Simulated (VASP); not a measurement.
# ZrNb2B4 in VASP: notebook

ZrNb2B4 is run at these levels: PBE; tasks: relaxation of cell and atoms, single point.

Program: VASP 6.6.1. These are calculated values, not measurements. Logs are shortened: lines on timing, memory, paths and dates and some standing lists are left out, and cuts for length are marked.

### 1 The cell of the first run

It takes space group Immm (No. 71, orthorhombic). The conventional cell has a = 3.180 Å, b = 3.330 Å, c = 14.400 Å, α = 90.00°, β = 90.00°, γ = 90.00°. Zr (site symmetry mmm) has 12 B at 2.44 to 2.45 Å and 4 Nb at 3.04 Å and 2 Zr at 3.18 Å within 3.2 Å. Nb (site symmetry mm2) has 7 B at 2.43 to 2.81 Å and 2 Zr at 3.04 Å and 6 Nb at 3.06 to 3.18 Å within 3.2 Å. B (site symmetry mm2) has 3 B at 1.61 to 1.87 Å within 2.1 Å. Within 2.5 Å of B (site symmetry mm2) lie 2 B at 1.87 Å and 4 Nb at 2.43 Å and 2 Zr at 2.45 Å.

### 2 Relaxation of cell and atoms, PBE

The input, INCAR:

```
SYSTEM = ZrNb2B4
  ALGO = Normal
  EDIFF = 1E-7
  EDIFFG = -0.08
  ENCUT = 500
  GGA = PE
  GGA_COMPAT = .FALSE.
  IBRION = 2
  ISIF = 3
  ISMEAR = 0
  LASPH = .TRUE.
  LCHARG = .FALSE.
  LREAL = .FALSE.
  LWAVE = .FALSE.
  NELM = 120
  NELMIN = 4
  NSW = 36
  PREC = Accurate
  SIGMA = 0.2
```

The input, KPOINTS:

```
k-points
0
G
  7 7 7
  0 0 0
```

The input, POSCAR:

```
ZrNb2B4
1.0
   -1.5900000000      1.6650000000      7.2000000000
    1.5900000000     -1.6650000000      7.2000000000
    1.5900000000      1.6650000000     -7.2000000000
Zr Nb B
1 2 4
Direct
    0.0000000000      0.5000000000      0.5000000000
    0.8200000000      0.8200000000      0.0000000000
    0.1800000000      0.1800000000      0.0000000000
    0.5560000000      0.0560000000      0.5000000000
    0.4440000000      0.9440000000      0.5000000000
    0.6250000000      0.6250000000      0.0000000000
    0.3750000000      0.3750000000      0.0000000000
```

Potentials or basis: VASP PAW PBE potentials, release 64 (Zr_sv, Nb_sv, B).

The run is started by

```sh
$ cat potpaw_PBE.64/Zr_sv/POTCAR potpaw_PBE.64/Nb_sv/POTCAR potpaw_PBE.64/B/POTCAR > POTCAR
$ mpirun -np 1 vasp_std > vasp.out
```

OUTCAR:

```text
SYSTEM = ZrNb2B4
   EDIFF = 1E-7
   EDIFFG = -0.08
   ENCUT = 500
   GGA = PE
   IBRION = 2
   ISIF = 3
   ISMEAR = 0
   LASPH = .TRUE.
   LREAL = .FALSE.
   NELM = 120
   NELMIN = 4
   NSW = 36
   PREC = Accurate

 ion  position               nearest neighbor table
   1  0.000  0.500  0.500-   4 2.44   5 2.44   4 2.44   5 2.44   4 2.44   5 2.44   5 2.44   4 2.44
                             6 2.45   7 2.45   7 2.45   6 2.45   2 3.04   2 3.04   3 3.04   3 3.04
   2  0.820  0.820  0.000-   7 2.43   7 2.43   7 2.43   7 2.43   5 2.44   5 2.44   1 3.04   1 3.04

   3  0.180  0.180  0.000-   6 2.43   6 2.43   6 2.43   6 2.43   4 2.44   4 2.44   1 3.04   1 3.04

   4  0.556  0.056  0.500-   5 1.61   6 1.87   6 1.87   1 2.44   1 2.44   1 2.44   1 2.44   3 2.44
                             3 2.44
   5  0.444  0.944  0.500-   4 1.61   7 1.87   7 1.87   1 2.44   1 2.44   1 2.44   1 2.44   2 2.44
                             2 2.44
   6  0.625  0.625  0.000-   4 1.87   4 1.87   3 2.43   3 2.43   3 2.43   3 2.43   1 2.45   1 2.45

   7  0.375  0.375  0.000-   5 1.87   5 1.87   2 2.43   2 2.43   2 2.43   2 2.43   1 2.45   1 2.45

  LATTYP: Found a body centered orthorhombic cell.
 ALAT       =     3.1800000000
 B/A-ratio  =     1.0471698113
 C/A-ratio  =     4.5283018868

  Lattice vectors:

 A1 = (  -1.5900000000,   1.6650000000,   7.2000000000)
 A2 = (   1.5900000000,  -1.6650000000,   7.2000000000)
 A3 = (   1.5900000000,   1.6650000000,  -7.2000000000)

Analysis of symmetry for initial positions (statically):
=====================================================================
 Subroutine PRICEL returns:
 Original cell was already a primitive cell.

 Routine SETGRP: Setting up the symmetry group for a
 body centered orthorhombic supercell.

 Subroutine GETGRP returns: Found  8 space group operations
 (whereof  8 operations were pure point group operations)
 out of a pool of  8 trial point group operations.

The static configuration has the point symmetry D_2h.

Analysis of symmetry for dynamics (positions and initial velocities):
=====================================================================
 Subroutine PRICEL returns:
 Original cell was already a primitive cell.

 Routine SETGRP: Setting up the symmetry group for a
 body centered orthorhombic supercell.

 Subroutine GETGRP returns: Found  8 space group operations
 (whereof  8 operations were pure point group operations)
 out of a pool of  8 trial point group operations.

The dynamic configuration has the point symmetry D_2h.

 Subroutine INISYM returns: Found  8 space group operations
 (whereof  8 operations are pure point group operations),
 and found     1 'primitive' translations

[... 116 lines left out ...]
   NUPDOWN=      -1.0000    fix difference up-down
   EMIN   =  10.00;   EMAX   =-10.00  energy-range for DOS
   EFERMI =   0.00;   METHOD = LEGACY
   ISMEAR =     0;   SIGMA  =   0.20  broadening in eV -4-tet -1-fermi 0-gaus
   EFERMI_NEDOS =   21; number of points for ismear=-14 and -15
   IALGO  =     38    algorithm
   IMIX   =      4    mixing-type and parameters
     AMIX     =   0.40;   BMIX     =  1.00
     AMIX_MAG =   1.60;   BMIX_MAG =  1.00
  volume/ion in A,a.u.               =      10.89        73.50
  Fermi-wavevector in a.u.,A,eV,Ry     =   1.422319  2.687792 27.524452  2.022990
  Thomas-Fermi vector in A             =   2.543035
   LORBIT       =      0    0 simple, 1 ext, 2 COOP (PROOUT), +10 PAW based schemes
   GGA     = PE    functional components
   LHFCALC =     F    Hartree Fock is set to
   AEXX    =    0.0000 exact exchange contribution
   IVDW    =     0    specifies the selected vdW correction
   LEPSILON=     F    determine dielectric tensor
   LRPA    =     F    only Hartree local field effects (RPA)
 conjugate gradient relaxation of ions
 non-spin polarized calculation
 Gauss-broadening in eV      SIGMA  =   0.20
  energy-cutoff  :      500.00
  volume of cell :       76.24
 maximum number of plane-waves:      1957
   NGX = 27   NGY = 27   NGZ = 27

--------------------------------------- Ionic step        1  -------------------------------------------

 number of electron      50.0000000 magnetization

 Free energy of the ion-electron system (eV)
  ---------------------------------------------------
  ext. energy  EPLUGINS =         0.00000000
  ---------------------------------------------------
  free energy    TOTEN  =       -61.19156203 eV

  energy without entropy =      -61.16662583  energy(sigma->0) =      -61.17909393

------------------------ aborting loop because EDIFF is reached ----------------------------------------

  FORCE on cell =-STRESS in cart. coord.  units (eV):
  Direction    XX          YY          ZZ          XY          YZ          ZX
  --------------------------------------------------------------------------------------
  -------------------------------------------------------------------------------------
  Total        0.7292110      3.8551023      3.2463015      0.0000000      0.0000000      0.0000000
  in kB       15.3235689     81.0107467     68.2174657      0.0000000      0.0000000      0.0000000
  external PRESSURE =      54.8505938 kB  Pullay stress =       0.0000000 kB
[... 274 lines left out ...]
--------------------------------------- Ionic step        8  -------------------------------------------

 number of electron      50.0000000 magnetization

 Free energy of the ion-electron system (eV)
  ---------------------------------------------------
  ext. energy  EPLUGINS =         0.00000000
  ---------------------------------------------------
  free energy    TOTEN  =       -61.89181358 eV

  energy without entropy =      -61.87072328  energy(sigma->0) =      -61.88126843

 E-fermi :  11.0341     XC(G=0): -12.6974

 val. band max:       11.0092750207   @ k =  -0.4286  -0.4286   0.2857
 cond. band min:      11.1050465569   @ k =   0.2857  -0.1429   0.1429
 fundamental gap:      0.0957715363
 Fermi energy:        11.0340568747

 k-point     1 :       0.0000    0.0000    0.0000
  band No.  band energies     occupation
      1     -43.8921      2.00000
      2     -43.7451      2.00000
      3     -37.2841      2.00000
      4     -20.1591      2.00000
      5     -20.0592      2.00000
      6     -19.8291      2.00000
[... 781 lines left out ...]
     29      14.5502      0.00000
     30      14.6484      0.00000

 [... further k-points ...]

------------------------ aborting loop because EDIFF is reached ----------------------------------------

  FORCE on cell =-STRESS in cart. coord.  units (eV):
  Direction    XX          YY          ZZ          XY          YZ          ZX
  --------------------------------------------------------------------------------------
  -------------------------------------------------------------------------------------
  Total       -0.1199875     -0.1570599     -0.4331896     -0.0000000      0.0000000      0.0000000
  in kB       -2.5041114     -3.2778036     -9.0405654     -0.0000000      0.0000000      0.0000000
  external PRESSURE =      -4.9408268 kB  Pullay stress =       0.0000000 kB
[... 22 lines left out ...]
  FREE ENERGIE OF THE ION-ELECTRON SYSTEM (eV)
  ---------------------------------------------------
  free  energy   TOTEN  =       -61.8918135776 eV

  energy  without entropy=      -61.8707232829  energy(sigma->0) =      -61.88126843

 reached required accuracy - stopping structural energy minimisation
```

OSZICAR:

```text
N       E                     dE             d eps       ncg     rms          rms(c)
DAV:   1     0.499066020181E+03    0.49907E+03   -0.26553E+04  3840   0.165E+03
DAV:   2    -0.212805929861E+02   -0.52035E+03   -0.50783E+03  4662   0.593E+02
DAV:   3    -0.665106560803E+02   -0.45230E+02   -0.44293E+02  6856   0.134E+02
DAV:   4    -0.695966608159E+02   -0.30860E+01   -0.30627E+01  5888   0.299E+01
[... 98 lines left out ...]
DAV:   6    -0.618918147136E+02   -0.10137E-04   -0.47346E-05  7356   0.350E-02    0.159E-02
DAV:   7    -0.618918140980E+02    0.61558E-06   -0.10921E-05  6196   0.229E-02    0.301E-03
DAV:   8    -0.618918139661E+02    0.13189E-06   -0.34021E-06  6256   0.120E-02    0.221E-03
DAV:   9    -0.618918136765E+02    0.28962E-06   -0.34719E-07  4108   0.422E-03    0.556E-04
DAV:  10    -0.618918135776E+02    0.98959E-07   -0.34639E-08  2964   0.203E-03
   8 F= -.61891814E+02 E0= -.61881268E+02  d E =-.907400E-02
```

Run time: 44 min. Hardware: 1 thread of Intel Xeon Platinum 8488C (Sapphire Rapids), shared host; peak memory 0.56 GiB.

What came out:

```yaml
Free_energy: -61.8918 eV
Relaxed_volume: 10.97 Å³/atom
Relaxed_cell: a = 7.502 Å, b = 7.502 Å, c = 7.502 Å, α = 155.57°, β = 153.89°, γ = 36.06°
Space_group_after_relaxing_to_0.1_Å: Immm (No. 71)
Energy_gained_by_relaxing: 100.0 meV/atom
Ionic_steps: 8
Pressure_after_relaxing: -0.5 GPa
Largest_force_after_relaxing: 0.050 eV/Å
Band_gap_on_the_k_mesh: zero (bands 25 and 26 overlap by 1.26 eV)
```

Forces on the atoms (eV/Å):
```
Zr   0.000  0.000  0.000
Nb   0.000  0.000  0.042
Nb   0.000  0.000 -0.042
B    0.000  0.000 -0.050
B    0.000  0.000  0.050
B    0.000  0.000  0.024
B    0.000  0.000 -0.024
```

Stress tensor (GPa, compression positive):
```
-0.25  0.00  0.00
 0.00 -0.33  0.00
 0.00  0.00 -0.90
```

Step by step:
```
step  energy change (eV)  largest force (eV/Å)  pressure (GPa)  volume (Å³)
   1              0.0000                3.4236            5.49        76.24
   2             -0.4832                0.5975          -10.22        80.42
   3             -0.5186                0.6875           -7.13        79.33
   4             -0.6204                0.6220            6.91        74.80
   5             -0.6447                0.6628            2.29        76.12
   6             -0.6903                0.2745            0.51        76.49
   7             -0.6912                0.3050            0.27        76.55
   8             -0.7003                0.0500           -0.49        76.77
```

Final structure:
```
CELL_PARAMETERS angstrom
-1.58750 1.69482 7.13341
1.58750 -1.69482 7.13341
1.58750 1.69482 -7.13341
ATOMIC_POSITIONS crystal
Zr 0.00000 0.50000 0.50000
Nb 0.81381 0.81381 0.00000
Nb 0.18619 0.18619 0.00000
B 0.56611 0.06611 0.50000
B 0.43389 0.93389 0.50000
B 0.63384 0.63384 0.00000
B 0.36616 0.36616 0.00000
```

Caveat: the relaxation stopped at a loose force limit of 0.08 eV/Å, so its end isn't a converged minimum.

### 3 Single point, PBE

This run uses another cell than the first one, of 10.95 Å³/atom.

The input, INCAR:

```
SYSTEM = ZrNb2B4
PREC     = Accurate       ! precision mode
ENCUT    = 500            ! plane-wave cutoff, eV
EDIFF    = 1E-6           ! SCF threshold, eV
ISMEAR   = 0              ! smearing method
SIGMA    = 0.2            ! smearing width, eV
LREAL    = .False.        ! projectors in reciprocal space
LASPH    = .True.         ! aspherical terms in the spheres
NELM     = 120            ! most SCF steps
ALGO     = Normal         ! electronic algorithm
ISIF     = 2              ! what is computed and relaxed
LWAVE    = .False.        ! write WAVECAR
LCHARG   = .False.        ! write CHGCAR
GGA      = PE             ! functional
NBANDS   = 34             ! bands
GGA_COMPAT= .False.
```

The input, KPOINTS:

```
regular mesh
0
Gamma
  8 8 8
  0 0 0
```

The input, POSCAR:

```
ZrNb2B4
1.0
    3.1765354473      0.0000588007     -0.0000469281
   -0.0000541809     -3.3875242264      0.0001001634
   -1.5881494466      1.6939365373     -7.1250346480
Zr Nb B
1 2 4
Direct
    0.5000016865     -0.0000010542     -0.0000001132
    0.1861828702      0.1861930252      0.3723665464
    0.8138179755      0.8138080050      0.6276348420
    0.9342667897      0.4342560100      0.8685157396
    0.0657362057      0.5657438221      0.1314843230
    0.3661813562      0.3661828198      0.7323825668
    0.6338131160      0.6338173722      0.2676160953
```

Potentials or basis: VASP PAW PBE potentials, release 64 (Zr_sv, Nb_sv, B).

The run is started by

```sh
$ cat potpaw_PBE.64/Zr_sv/POTCAR potpaw_PBE.64/Nb_sv/POTCAR potpaw_PBE.64/B/POTCAR > POTCAR
$ mpirun -np 1 vasp_std > vasp.out
```

It took 7.1 min on 1 thread of Intel Xeon Platinum 8488C (Sapphire Rapids), shared host; peak memory 0.63 GiB.

Results (log left out):

* Free energy: -61.8921 eV
* Pressure: -0.2 GPa
* Largest force: 0.020 eV/Å
* Band gap on the k mesh: zero (bands 25 and 26 overlap by 1.28 eV)

Forces on the atoms (eV/Å):
```
Zr   0.000  0.000  0.000
Nb   0.000  0.000 -0.006
Nb   0.000  0.000  0.006
B    0.000  0.000  0.020
B    0.000  0.000 -0.020
B    0.000  0.000  0.010
B    0.000  0.000 -0.010
```

Levels at points of the mesh, in eV from the Fermi level:
```
           k point  band 23  band 24  band 25  band 26  band 27  band 28
(0.00, 0.00, 0.00)    -2.03    -1.57     0.58     0.89     0.96     2.43
(0.50, 0.00, 0.00)    -2.46    -1.67    -0.55    -0.27     1.05     1.29
(0.50, 0.00, 0.50)    -2.46    -1.67    -0.55    -0.27     1.05     1.29
(0.00, 0.50, 0.00)    -1.55    -0.66    -0.42     0.63     1.06     1.11
(0.00, 0.50, 0.50)    -1.55    -0.66    -0.42     0.63     1.06     1.11
(0.50, 0.50, 0.00)    -2.55    -1.36    -1.20     2.73     2.86     3.72
(0.00, 0.00, 0.50)    -2.26    -1.06     0.81     0.93     1.11     1.27
(0.50, 0.50, 0.50)    -2.55    -1.36    -1.20     2.73     2.86     3.72
```
